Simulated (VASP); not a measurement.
Crystal: CuAu.

```
Au Cu
1.0
     1.44306    0.83315    4.25617
    -1.44306    0.83315    4.25617
     0.00000   -1.66630    4.25617
Au Cu
1 1
Direct
  0.00000 0.00000 0.00000
  0.50000 0.50000 0.50000
```

| Property | Result |
| --- | --- |
| Program | VASP 6.6.1 |
| Task | relaxation of cell and atoms |
| Functional | PBEsol |
| Potentials or basis | VASP PAW PBE potentials, release 64 (Au, Cu) |
| Cutoff | 600 eV |
| k mesh | 11 × 11 × 11 |
| Occupations | fermi-dirac, width 0.05 eV |
| Spin | no spin polarisation |

At the start: pressure -8.0 GPa; volume 15.35 Å³/atom.

Problem. How do energy, volume and symmetry change on relaxing?

Solution. Over 11 steps the energy falls by 26.6 meV/atom and the volume is 14.49 Å³/atom (-5.6 %); space group R-3m (No. 166, to 0.1 Å) before and after.

The path:
| step | energy change (eV) | largest force (eV/Å) | pressure (GPa) | volume (Å³) |
| --- | --- | --- | --- | --- |
| 1 | 0.0000 | 0.0000 | -8.02 | 30.70 |
| 2 | 0.0050 | 0.0000 | 10.54 | 27.41 |
| 3 | -0.0453 | 0.0000 | -0.14 | 29.04 |
| 4 | -0.0453 | 0.0000 | 0.10 | 28.99 |
| 5 | -0.0489 | 0.0000 | 0.05 | 28.97 |
| 6 | -0.0523 | 0.0000 | 0.77 | 28.87 |
| 7 | -0.0530 | 0.0000 | 0.59 | 28.91 |
| 8 | -0.0531 | 0.0000 | 0.48 | 28.90 |
| 9 | -0.0531 | 0.0000 | 0.57 | 28.90 |
| 10 | -0.0526 | 0.0000 | -0.92 | 29.17 |
| 11 | -0.0532 | 0.0000 | 0.02 | 28.98 |

Final structure:
```
Au Cu
1.0
     1.39647    0.80625    4.29008
    -1.39647    0.80625    4.29008
     0.00000   -1.61251    4.29008
Au Cu
1 1
Direct
  0.00000 0.00000 0.00000
  0.50000 0.50000 0.50000
```

Caveat: the PAW data sets were made with another functional, which shifts forces and pressure a little.

Timing: the PBEsol cell relaxation behind this (2 atoms in its input) took 16 min on one MPI rank of Intel Xeon Platinum 8259CL (Skylake/Cascade Lake). Launch command: `mpirun -np 1 vasp_std > vasp.out`. The host was shared with other jobs, which can slow a run.
